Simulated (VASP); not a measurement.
# Ni (Fm-3m) in VASP: further runs

Runs on Ni. Level: r2SCAN. Tasks: single point.

Everything below comes from runs of VASP 6.6.1. Logs are shortened: lines on timing, memory, paths and dates and some standing lists are left out, and cuts for length are marked.

## Step 1: The cell of the first run

It takes space group Fm-3m (No. 225, cubic). The conventional cell has a = 3.532 Å, b = 3.532 Å, c = 3.532 Å, α = 90.00°, β = 90.00°, γ = 90.00°. Ni (site symmetry m-3m) has 12 Ni at 2.50 Å within 3.3 Å.

## Step 2: Single point, r2SCAN

File POSCAR:

```
Ni
1.0
    0.0000000000      1.7659800000      1.7659800000
    1.7659800000      0.0000000000      1.7659800000
    3.5319600000      3.5319600000      0.0000000000
Ni
2
Direct
    0.0000000000      0.0000000000      0.0000000000
    0.0000000000      0.0000000000      0.5000000000
```

File INCAR.step1:

```
SYSTEM = Ni
PREC     = Accurate       ! precision mode
ENCUT    = 520            ! plane-wave cutoff, eV
ISMEAR   = -1             ! smearing method
SIGMA    = 0.05           ! smearing width, eV
LREAL    = .False.        ! projectors in reciprocal space
LASPH    = .True.         ! aspherical terms in the spheres
NELM     = 100            ! most SCF steps
NBANDS   = 17             ! bands
GGA      = PE             ! functional
ALGO     = Normal         ! electronic algorithm
EDIFF    = 1E-4           ! SCF threshold, eV
LWAVE    = .True.         ! write WAVECAR
LCHARG   = .False.        ! write CHGCAR
```

File INCAR.step2:

```
SYSTEM = Ni
PREC     = Accurate       ! precision mode
ENCUT    = 520            ! plane-wave cutoff, eV
EDIFF    = 1E-6           ! SCF threshold, eV
ISMEAR   = -1             ! smearing method
SIGMA    = 0.05           ! smearing width, eV
LREAL    = .False.        ! projectors in reciprocal space
LASPH    = .True.         ! aspherical terms in the spheres
NELM     = 100            ! most SCF steps
ALGO     = Normal         ! electronic algorithm
ISIF     = 2              ! what is computed and relaxed
LWAVE    = .False.        ! write WAVECAR
LCHARG   = .False.        ! write CHGCAR
METAGGA  = R2SCAN         ! meta-GGA
LMIXTAU  = .True.       
NBANDS   = 17             ! bands
ISTART   = 1
```

File KPOINTS:

```
regular mesh
0
Gamma
  12 12 6
  0 0 0
```

Potentials or basis: VASP PAW PBE potentials, release 64 (Ni).

Command:

```
$ cat potpaw_PBE.64/Ni/POTCAR > POTCAR
$ cp INCAR.step1 INCAR
$ mpirun -np 1 vasp_std > vasp.out
$ cp INCAR.step2 INCAR
$ mpirun -np 1 vasp_std > vasp.out
```

OUTCAR:

```text
SYSTEM = Ni
   PREC = Accurate
   ENCUT = 520
   EDIFF = 1E-6
   ISMEAR = -1
   LREAL = .False.
   LASPH = .True.
   NELM = 100
   ISIF = 2
   METAGGA = R2SCAN
   ISTART = 1

 ion  position               nearest neighbor table
   1  0.000  0.000  0.000-   2 2.50   2 2.50   2 2.50   2 2.50   2 2.50   2 2.50
   2  0.000  0.000  0.500-   1 2.50   1 2.50   1 2.50   1 2.50   1 2.50   1 2.50

  LATTYP: Found a trigonal (rhomboedric) cell.
 ALAT       =     4.3257498960
 COS(alpha) =     0.8333333333

  Lattice vectors:

 A1 = (   3.5319600000,   1.7659800000,  -1.7659800000)
 A2 = (   1.7659800000,   1.7659800000,  -3.5319600000)
 A3 = (   1.7659800000,   3.5319600000,  -1.7659800000)

Analysis of symmetry for initial positions (statically):
=====================================================================
 Subroutine PRICEL returns following result:

  LATTYP: Found a face centered cubic cell.
 ALAT       =     3.5319600000

  Lattice vectors:

 A1 = (   0.0000000000,   1.7659800000,   1.7659800000)
 A2 = (   1.7659800000,   0.0000000000,   1.7659800000)
 A3 = (   1.7659800000,   1.7659800000,   0.0000000000)

   2 primitive cells build up your supercell.

 Routine SETGRP: Setting up the symmetry group for a
 trigonal (rhombohedral) supercell.

 Subroutine GETGRP returns: Found 12 space group operations
 (whereof 12 operations were pure point group operations)
 out of a pool of 12 trial point group operations.

The static configuration has the point symmetry D_3d.

Analysis of symmetry for dynamics (positions and initial velocities):
=====================================================================
 Subroutine PRICEL returns following result:

  LATTYP: Found a face centered cubic cell.
 ALAT       =     3.5319600000

  Lattice vectors:

 A1 = (   0.0000000000,   1.7659800000,   1.7659800000)
 A2 = (   1.7659800000,   0.0000000000,   1.7659800000)
 A3 = (   1.7659800000,   1.7659800000,   0.0000000000)

   2 primitive cells build up your supercell.

 Routine SETGRP: Setting up the symmetry group for a
 trigonal (rhombohedral) supercell.

 Subroutine GETGRP returns: Found 12 space group operations
 (whereof 12 operations were pure point group operations)
 out of a pool of 12 trial point group operations.

The dynamic configuration has the point symmetry D_3d.

 Subroutine INISYM returns: Found 12 space group operations
 (whereof 12 operations are pure point group operations),
 and found     2 'primitive' translations

----------------------------------------------------------------------------------------

                                     Primitive cell

  volume of cell :      11.0151

  direct lattice vectors                    reciprocal lattice vectors
     0.000000000  1.765980000  1.765980000    -0.283128914  0.283128914  0.283128914
     1.765980000  0.000000000  1.765980000     0.283128914 -0.283128914  0.283128914
     1.765980000  1.765980000  0.000000000     0.283128914  0.283128914 -0.283128914

  length of vectors
     2.497472867  2.497472867  2.497472867     0.490393665  0.490393665  0.490393665

  position of ions in fractional coordinates (direct lattice)
     0.000000000  0.000000000  0.000000000

  ion indices of the primitive-cell ions
   primitive index   ion index
                 1           1

----------------------------------------------------------------------------------------

 KPOINTS: regular mesh

Automatic generation of k-mesh.
 Grid dimensions read from file:
 generate k-points for:   12   12    6

 Generating k-lattice:

  Cartesian coordinates                     Fractional coordinates (reciprocal lattice)
    -0.023594076  0.023594076  0.023594076     0.083333333  0.000000000  0.000000000
     0.023594076 -0.023594076  0.023594076     0.000000000  0.083333333  0.000000000
     0.023594076  0.023594076 -0.023594076     0.000000000  0.000000000  0.166666667

  Length of vectors
     0.040866139  0.040866139  0.040866139

  Shift w.r.t. Gamma in fractional coordinates (k-lattice)
     0.000000000  0.000000000  0.000000000

 -----------------------------------------------------------------------------
|                                                                             |
|           W    W    AA    RRRRR   N    N  II  N    N   GGGG   !!!           |
|           W    W   A  A   R    R  NN   N  II  NN   N  G    G  !!!           |
|           W    W  A    A  R    R  N N  N  II  N N  N  G       !!!           |
|           W WW W  AAAAAA  RRRRR   N  N N  II  N  N N  G  GGG   !            |
|           WW  WW  A    A  R   R   N   NN  II  N   NN  G    G                |
|           W    W  A    A  R    R  N    N  II  N    N   GGGG   !!!           |
|                                                                             |
|     Your reciprocal lattice and k-lattice belong to different lattice       |
|     classes:                                                                |
|                                                                             |
|        The reciprocal lattice is rhombohedral (trigonal),                   |
|        whereas your k-lattice is body-centered cubic.                       |
|                                                                             |
|     Results are often still useful ...                                      |
|                                                                             |
 -----------------------------------------------------------------------------

 Subroutine IBZKPT returns following result:
 ===========================================

 Found     98 irreducible k-points:

 Following reciprocal coordinates:
            Coordinates               Weight
  0.000000  0.000000  0.000000      1.000000
  0.083333  0.000000  0.000000      6.000000
  0.166667  0.000000  0.000000      6.000000
  0.250000  0.000000  0.000000      6.000000
  0.333333  0.000000  0.000000      6.000000
  0.416667  0.000000  0.000000      6.000000
[... 16 lines left out ...]
  0.500000  0.166667  0.000000     12.000000
 -0.416667  0.166667  0.000000     12.000000
 [... further k-points ...]
   k-points           NKPTS =     98   k-points in BZ     NKDIM =     98   number of bands    NBANDS=     17
   number of dos      NEDOS =    301   number of ions     NIONS =      2
   total plane-waves  NPLWV =  16000
   dimension x,y,z NGX =    20 NGY =   20 NGZ =   40
   dimension x,y,z NGXF=    40 NGYF=   40 NGZF=   80
   ions per type =               2
   NGX,Y,Z   is equivalent  to a cutoff of  13.31, 13.31, 13.31 a.u.
   NGXF,Y,Z  is equivalent  to a cutoff of  26.63, 26.63, 26.63 a.u.
 SYSTEM =  Ni
   PREC   = accura    normal or accurate (medium, high low for compatibility)
   ISTART =      1    job   : 0-new  1-cont  2-samecut
   ICHARG =      0    charge: 1-file 2-atom 10-const
   ISPIN  =      1    spin polarized calculation?
   LNONCOLLINEAR =      F non collinear calculations
   LSORBIT =      F    spin-orbit coupling
   LASPH  =      T    aspherical Exc in radial PAW
   ENCUT  =  520.0 eV  38.22 Ry    6.18 a.u.   4.64  4.64  9.29*2*pi/ulx,y,z
   NELM   =    100;   NELMIN=  2; NELMDL=  0     # of ELM steps
   EDIFF  = 0.1E-05   stopping-criterion for ELM
   LREAL  =      F    real-space projection
   EDIFFG = 0.1E-04   stopping-criterion for IOM
   NSW    =      0    number of steps for IOM
   IBRION =     -1    ionic relax: 0-MD 1-quasi-New 2-CG
   NFREE  =      0    steps in history (QN), initial steepest desc. (CG)
   ISIF   =      2    stress and relaxation
   ISYM   =      2    0-nonsym 1-usesym 2-fastsym
   POTIM  = 0.5000    time-step for ionic-motion
   TEBEG  =    0.0;   TEEND  =   0.0 temperature during run
   PSTRESS=    0.0 pullay stress
   NELECT =      20.0000    total number of electrons
   NUPDOWN=      -1.0000    fix difference up-down
   EMIN   =  10.00;   EMAX   =-10.00  energy-range for DOS
   EFERMI =   0.00;   METHOD = LEGACY
   ISMEAR =    -1;   SIGMA  =   0.05  broadening in eV -4-tet -1-fermi 0-gaus
   EFERMI_NEDOS =   21; number of points for ismear=-14 and -15
   IALGO  =     38    algorithm
   IMIX   =      4    mixing-type and parameters
     AMIX     =   0.40;   BMIX     =  1.00
     AMIX_MAG =   1.60;   BMIX_MAG =  1.00
  volume/ion in A,a.u.               =      11.02        74.33
  Fermi-wavevector in a.u.,A,eV,Ry     =   1.585182  2.995559 34.188734  2.512801
  Thomas-Fermi vector in A             =   2.684686
   LORBIT       =      0    0 simple, 1 ext, 2 COOP (PROOUT), +10 PAW based schemes
   METAGGA = R2SCAN    functional components
   LHFCALC =     F    Hartree Fock is set to
   AEXX    =    0.0000 exact exchange contribution
   IVDW    =     0    specifies the selected vdW correction
   LEPSILON=     F    determine dielectric tensor
   LRPA    =     F    only Hartree local field effects (RPA)
 non-spin polarized calculation
  energy-cutoff  :      520.00
  volume of cell :       22.03
 maximum number of plane-waves:       609
   NGX =  9   NGY =  9   NGZ = 19

 number of electron      20.0000020 magnetization

 Free energy of the ion-electron system (eV)
  ---------------------------------------------------
  ext. energy  EPLUGINS =         0.00000000
  ---------------------------------------------------
  free energy    TOTEN  =       -23.64723350 eV

  energy without entropy =      -23.59588028  energy(sigma->0) =      -23.62155689

 E-fermi :   8.7843     XC(G=0): -14.2675

 val. band max:        8.7827408017   @ k =  -0.0833   0.4167   0.3333
 cond. band min:       8.7873545591   @ k =   0.1667   0.0000   0.0000
 fundamental gap:      0.0046137574
 Fermi energy:         8.7842814548

 k-point     1 :       0.0000    0.0000    0.0000
  band No.  band energies     occupation
      1      -0.2678      2.00000
      2       4.3341      2.00000
      3       6.8630      2.00000
      4       6.8630      2.00000
      5       6.9584      2.00000
      6       6.9584      2.00000
[... 9 lines left out ...]
     16      34.6873      0.00000
     17      34.6873      0.00000

 k-point     2 :       0.0833    0.0000    0.0000
  band No.  band energies     occupation
      1       0.0113      2.00000
      2       4.4781      2.00000
      3       6.7249      2.00000
      4       6.8837      2.00000
      5       6.9728      2.00000
      6       7.0182      2.00000
[... 9 lines left out ...]
     16      32.7529      0.00000
     17      33.2563      0.00000

 k-point     3 :       0.1667    0.0000    0.0000
  band No.  band energies     occupation
      1       0.8211      2.00000
      2       4.8388      2.00000
      3       6.2816      2.00000
      4       6.7057      2.00000
      5       6.9589      2.00000
      6       7.1325      2.00000
[... 9 lines left out ...]
     16      30.1877      0.00000
     17      32.2321      0.00000

 k-point     4 :       0.2500    0.0000    0.0000
  band No.  band energies     occupation
      1       2.0515      2.00000
      2       5.0614      2.00000
      3       5.7458      2.00000
      4       6.5695      2.00000
      5       6.9069      2.00000
      6       7.1359      2.00000
[... 9 lines left out ...]
     16      27.9082      0.00000
     17      31.5145      0.00000
[... 343 lines left out ...]
      1       4.3567      2.00000
      2       4.8538      2.00000
      3       5.5855      2.00000
      4       6.1584      2.00000
      5       6.7961      2.00000
      6       7.0592      2.00000
[... 9 lines left out ...]
     16      24.8490      0.00000
     17      28.6998      0.00000

 k-point    23 :       0.5000    0.1667    0.0000
  band No.  band energies     occupation
      1       4.8129      2.00000
      2       4.8388      2.00000
      3       5.4059      2.00000
      4       6.2816      2.00000
      5       6.9589      2.00000
      6       7.2835      2.00000
[... 9 lines left out ...]
     16      26.0884      0.00000
     17      27.3260      0.00000

 k-point    24 :      -0.4167    0.1667    0.0000
  band No.  band energies     occupation
      1       4.8865      2.00000
      2       4.9116      2.00000
      3       5.4009      2.00000
      4       6.3602      2.00000
      5       7.0291      2.00000
      6       7.2326      2.00000
[... 9 lines left out ...]
     16      23.8785      0.00000
     17      26.3285      0.00000

 [... further k-points ...]
[... 5 lines left out ...]
  --------------------------------------------------------------------------------------
  -------------------------------------------------------------------------------------
  Total       -1.5319892     -1.5319892     -1.5319892     -0.0001633      0.0001633      0.0001633
  in kB     -111.4163573   -111.4163573   -111.4163573     -0.0118768      0.0118768      0.0118768
  external PRESSURE =    -111.4163573 kB  Pullay stress =       0.0000000 kB

 VOLUME and BASIS-vectors are now :
 -----------------------------------------------------------------------------
  energy-cutoff  :      520.00
  volume of cell :       22.03
      direct lattice vectors                 reciprocal lattice vectors
     0.000000000  1.765980000  1.765980000    -0.283128914  0.283128914  0.283128914
     1.765980000  0.000000000  1.765980000     0.283128914 -0.283128914  0.283128914
     3.531960000  3.531960000  0.000000000     0.141564457  0.141564457 -0.141564457

 POSITION                                       TOTAL-FORCE (eV/Angst)
 -----------------------------------------------------------------------------------
      0.00000      0.00000      0.00000         0.000000      0.000000     -0.000000
      1.76598      1.76598      0.00000        -0.000000     -0.000000      0.000000
 -----------------------------------------------------------------------------------
    total drift:                               -0.000000     -0.000000      0.000000

  FREE ENERGIE OF THE ION-ELECTRON SYSTEM (eV)
  ---------------------------------------------------
  free  energy   TOTEN  =       -23.6472335014 eV

  energy  without entropy=      -23.5958802825  energy(sigma->0) =      -23.62155689
```

Run time: 85 s. Hardware: 1 thread of Intel Xeon 6975P-C (Granite Rapids), shared host; peak memory 0.16 GiB.

Results:

```
Free energy            : -23.6472 eV
Pressure               : -11.1 GPa
Band gap on the k mesh : zero (bands 10 and 11 overlap by 0.88 eV)
```

Caveat: the cell stands under tension; the PAW data sets were made with another functional, which shifts forces and pressure a little; the run has no spin polarisation. Spin polarisation is off, so any magnetic state and its effect on volume and gap are missing.

(Part 1 of 2 ends here.)

The gap in the log of VASP goes by the Fermi energy; the results here count the filled bands.